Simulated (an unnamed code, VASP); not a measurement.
**MnS: VASP beside the unnamed code**

```
Mn S
1.0
     0.00000    2.82188    2.82188
     2.82188    0.00000    2.82188
     2.82188    2.82188    0.00000
Mn S
1 1
Direct
  0.50000 0.50000 0.50000
  0.25000 0.25000 0.25000
```

Alike in both runs: functional PBE; k mesh 18 × 18 × 18; occupations gaussian, width 0.1 eV; collinear spin.

The unnamed code relaxed the structure, and its values are those at the end. VASP's run is a single point on that final structure, the one shown.

```csv
,VASP,unnamed code
version,VASP 6.6.1,unnamed code
potentials or method,"VASP PAW PBE potentials, release 64 (Mn_pv, S)","scalar-relativistic, plane waves, PAW"
plane-wave cutoff (eV),520,420
valence electrons in the cell,19,21
```

```csv
,VASP,unnamed code,unnamed code less VASP
gap on the k mesh at the Fermi level (eV),none,none,-
pressure (GPa),0.0,0.0,-0.03
net moment per atom (μB),2.48,2.48,0.000
size of the moment on the site where the two differ most (μB),4.36,4.21,-0.158
```

Site moments also hang on the region over which each program counts them. A gap of «none» marks a metal or a gap that the smearing closes. VASP's potentials hold 19 valence electrons a cell and the unnamed code's 21, so a difference there can come from the potentials and not from the codes.

Cost of the runs:

|  | VASP | unnamed code |
| --- | --- | --- |
| wall time | not given | 211 s |
| run on | 1 core | 1 thread |
| processor | AMD EPYC 9R45 (Zen 5) | Intel Xeon at 2.5 GHz (Skylake/Cascade Lake) |
| launch command | `mpirun -np 1 vasp_std > vasp.out` | `dft run input.yaml --threads 1 --pin off --max-ram 2560MiB --backend cpu --events-out ev --progress --plain --runs-dir out` |

Each time is that of a single run on a host shared with other jobs, which can slow it. The unnamed code's time covers its whole relaxation, of 3 steps. The unnamed code was a development build. These times show the scale of the cost.
